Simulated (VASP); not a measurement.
# Zr in VASP: single point with PBE

Aim: the single point of Zr with PBE.

Program: VASP 6.6.1. These are calculated values, not measurements. Logs are shortened: lines on timing, memory, paths and dates and some standing lists are left out, and cuts for length are marked.

## (1) The cell of the first run

The cell holds a slab with vacuum, 4 atoms: a = 3.231 Å, b = 3.231 Å, c = 23.763 Å, α = 90.00°, β = 90.00°, γ = 120.00°.

## (2) Single point, PBE

The input, INCAR:

```
SYSTEM = Zr
  ALGO = Normal
  EDIFF = 1E-6
  ENCUT = 400
  GGA = PE
  GGA_COMPAT = .FALSE.
  ISIF = 2
  ISMEAR = -1
  LASPH = .TRUE.
  LCHARG = .FALSE.
  LREAL = .FALSE.
  LWAVE = .FALSE.
  NBANDS = 32
  NELM = 120
  NELMDL = -8
  PREC = Accurate
  SIGMA = 0.08
```

The input, KPOINTS:

```
k-points
0
G
  15 15 1
  0 0 0
```

The input, POSCAR:

```
Zr
1.0
    3.2310992950      0.0000000000      0.0000000000
   -1.6155496475      2.7982140717      0.0000000000
    0.0000000000      0.0000000000     23.7627000000
Zr
4
Direct
    0.8333333333      0.1666666667      0.3411310215
    0.1666666667      0.8333333333      0.4433785578
    0.8333333333      0.1666666667      0.5566214488
    0.1666666667      0.8333333333      0.6588689719
```

Potentials or basis: VASP PAW PBE potentials, release 64 (Zr_sv).

Launch:

```bash
$ cat potpaw_PBE.64/Zr_sv/POTCAR > POTCAR
$ mpirun -np 1 vasp_std > vasp.out
```

OUTCAR:

```text
SYSTEM = Zr
   EDIFF = 1E-6
   ENCUT = 400
   GGA = PE
   ISIF = 2
   ISMEAR = -1
   LASPH = .TRUE.
   LREAL = .FALSE.
   NELM = 120
   NELMDL = -8
   PREC = Accurate

 ion  position               nearest neighbor table
   1  0.833  0.167  0.341-   2 3.06   2 3.06   2 3.06
   2  0.167  0.833  0.443-   1 3.06   1 3.06   1 3.06   3 3.27   3 3.27   3 3.27
   3  0.833  0.167  0.557-   4 3.06   4 3.06   4 3.06   2 3.27   2 3.27   2 3.27
   4  0.167  0.833  0.659-   3 3.06   3 3.06   3 3.06

  LATTYP: Found a hexagonal cell.
 ALAT       =     3.2310992950
 C/A-ratio  =     7.3543700860

  Lattice vectors:

 A1 = (   3.2310992950,   0.0000000000,   0.0000000000)
 A2 = (  -1.6155496475,   2.7982140717,   0.0000000000)
 A3 = (   0.0000000000,   0.0000000000,  23.7627000000)

Analysis of symmetry for initial positions (statically):
=====================================================================
 Subroutine PRICEL returns:
 Original cell was already a primitive cell.

 Routine SETGRP: Setting up the symmetry group for a
 hexagonal supercell.

 Subroutine GETGRP returns: Found 12 space group operations
 (whereof  4 operations were pure point group operations)
 out of a pool of 24 trial point group operations.

The static configuration has the point symmetry C_2h.
 The point group associated with its full space group is D_3d.

Analysis of symmetry for dynamics (positions and initial velocities):
=====================================================================
 Subroutine PRICEL returns:
 Original cell was already a primitive cell.

 Routine SETGRP: Setting up the symmetry group for a
 hexagonal supercell.

 Subroutine GETGRP returns: Found 12 space group operations
 (whereof  4 operations were pure point group operations)
 out of a pool of 24 trial point group operations.

The dynamic configuration has the point symmetry C_2h.
 The point group associated with its full space group is D_3d.

 Subroutine INISYM returns: Found 12 space group operations
 (whereof  4 operations are pure point group operations),
 and found     1 'primitive' translations

----------------------------------------------------------------------------------------

                                     Primitive cell

  volume of cell :     214.8459

  direct lattice vectors                    reciprocal lattice vectors
     3.231099295  0.000000000  0.000000000     0.309492191  0.178685400  0.000000000
[... 90 lines left out ...]
   EDIFF  = 0.1E-05   stopping-criterion for ELM
   LREAL  =      F    real-space projection
   EDIFFG = 0.1E-04   stopping-criterion for IOM
   NSW    =      0    number of steps for IOM
   IBRION =     -1    ionic relax: 0-MD 1-quasi-New 2-CG
   NFREE  =      0    steps in history (QN), initial steepest desc. (CG)
   ISIF   =      2    stress and relaxation
   ISYM   =      2    0-nonsym 1-usesym 2-fastsym
   POTIM  = 0.5000    time-step for ionic-motion
   TEBEG  =    0.0;   TEEND  =   0.0 temperature during run
   PSTRESS=    0.0 pullay stress
   NELECT =      48.0000    total number of electrons
   NUPDOWN=      -1.0000    fix difference up-down
   EMIN   =  10.00;   EMAX   =-10.00  energy-range for DOS
   EFERMI =   0.00;   METHOD = LEGACY
   ISMEAR =    -1;   SIGMA  =   0.08  broadening in eV -4-tet -1-fermi 0-gaus
   EFERMI_NEDOS =   21; number of points for ismear=-14 and -15
   IALGO  =     38    algorithm
   IMIX   =      4    mixing-type and parameters
     AMIX     =   0.40;   BMIX     =  1.00
     AMIX_MAG =   1.60;   BMIX_MAG =  1.00
  volume/ion in A,a.u.               =      53.71       362.46
  Fermi-wavevector in a.u.,A,eV,Ry     =   0.993374  1.877205 13.426126  0.986792
  Thomas-Fermi vector in A             =   2.125252
   LORBIT       =      0    0 simple, 1 ext, 2 COOP (PROOUT), +10 PAW based schemes
   GGA     = PE    functional components
   LHFCALC =     F    Hartree Fock is set to
   AEXX    =    0.0000 exact exchange contribution
   IVDW    =     0    specifies the selected vdW correction
   LEPSILON=     F    determine dielectric tensor
   LRPA    =     F    only Hartree local field effects (RPA)
 non-spin polarized calculation
  energy-cutoff  :      400.00
  volume of cell :      214.85
 maximum number of plane-waves:      3928
 NGX is ok and might be reduce to    24

 number of electron      48.0000002 magnetization

 Free energy of the ion-electron system (eV)
  ---------------------------------------------------
  ext. energy  EPLUGINS =         0.00000000
  ---------------------------------------------------
  free energy    TOTEN  =       -32.32839698 eV

  energy without entropy =      -32.19595775  energy(sigma->0) =      -32.26217737

 E-fermi :   1.6452     XC(G=0):  -5.6796

 val. band max:        1.6264421997   @ k =   0.2667  -0.0000   0.0000
 cond. band min:       1.6453198704   @ k =   0.1333  -0.0000   0.0000
 fundamental gap:      0.0188776707
 Fermi energy:         1.6451597365

 k-point     1 :       0.0000    0.0000    0.0000
  band No.  band energies     occupation
      1     -47.3412      2.00000
      2     -47.3397      2.00000
      3     -47.0280      2.00000
      4     -46.9752      2.00000
      5     -25.7143      2.00000
      6     -25.6130      2.00000
[... 829 lines left out ...]
     31       4.3198      0.00000
     32       5.1465      0.00000

 [... further k-points ...]

------------------------ aborting loop because EDIFF is reached ----------------------------------------

  FORCE on cell =-STRESS in cart. coord.  units (eV):
  Direction    XX          YY          ZZ          XY          YZ          ZX
  --------------------------------------------------------------------------------------
  -------------------------------------------------------------------------------------
  Total       -1.0716081     -1.0716081     -0.1387151      0.0000000      0.0000000      0.0000000
  in kB       -7.9913390     -7.9913390     -1.0344451      0.0000000      0.0000000      0.0000000
  external PRESSURE =      -5.6723743 kB  Pullay stress =       0.0000000 kB

 VOLUME and BASIS-vectors are now :
 -----------------------------------------------------------------------------
  energy-cutoff  :      400.00
  volume of cell :      214.85
      direct lattice vectors                 reciprocal lattice vectors
     3.231099295  0.000000000  0.000000000     0.309492191  0.178685400  0.000000000
    -1.615549647  2.798214072  0.000000000     0.000000000  0.357370800  0.000000000
     0.000000000  0.000000000 23.762700000     0.000000000  0.000000000  0.042082760

 POSITION                                       TOTAL-FORCE (eV/Angst)
 -----------------------------------------------------------------------------------
      2.42332      0.46637      8.10619        -0.000000      0.000000      0.001192
     -0.80777      2.33185     10.53587        -0.000000      0.000000     -0.009701
      2.42332      0.46637     13.22683         0.000000      0.000000      0.009701
     -0.80777      2.33185     15.65651         0.000000     -0.000000     -0.001192
 -----------------------------------------------------------------------------------
    total drift:                               -0.000001      0.000001      0.000004

  FREE ENERGIE OF THE ION-ELECTRON SYSTEM (eV)
  ---------------------------------------------------
  free  energy   TOTEN  =       -32.3283969762 eV

  energy  without entropy=      -32.1959577543  energy(sigma->0) =      -32.26217737
```

OSZICAR:

```text
N       E                     dE             d eps       ncg     rms          rms(c)
DAV:   1     0.366064893634E+03    0.36606E+03   -0.23113E+04  2256   0.111E+03
DAV:   2     0.402026250249E+01   -0.36204E+03   -0.34896E+03  2096   0.352E+02
DAV:   3    -0.322136526327E+02   -0.36234E+02   -0.35405E+02  2976   0.661E+01
[... 14 lines left out ...]
DAV:  18    -0.323283343088E+02   -0.50795E-04   -0.38108E-04  2336   0.129E-01    0.399E-02
DAV:  19    -0.323283552623E+02   -0.20953E-04   -0.11996E-04  2152   0.611E-02    0.238E-02
DAV:  20    -0.323283807135E+02   -0.25451E-04   -0.45056E-05  2368   0.320E-02    0.663E-03
DAV:  21    -0.323283962438E+02   -0.15530E-04   -0.16422E-05  1736   0.208E-02    0.101E-02
DAV:  22    -0.323283969762E+02   -0.73240E-06   -0.84149E-06  1784   0.168E-02
   1 F= -.32328397E+02 E0= -.32262177E+02  d E =-.132439E+00
```

Run time: 3.5 min. Hardware: 1 thread of Intel Xeon 8481C, shared host; peak memory 0.34 GiB.

What came out:

* Free energy: -32.3284 eV
* Largest force: 0.010 eV/Å
* Band gap on the k mesh: zero (bands 24 and 25 overlap by 1.30 eV)

Forces on the atoms (eV/Å):
```
Zr   0.000  0.000  0.001
Zr   0.000  0.000 -0.010
Zr   0.000  0.000  0.010
Zr   0.000  0.000 -0.001
```

Caveat: there is no dipole correction, which matters where the two faces differ.
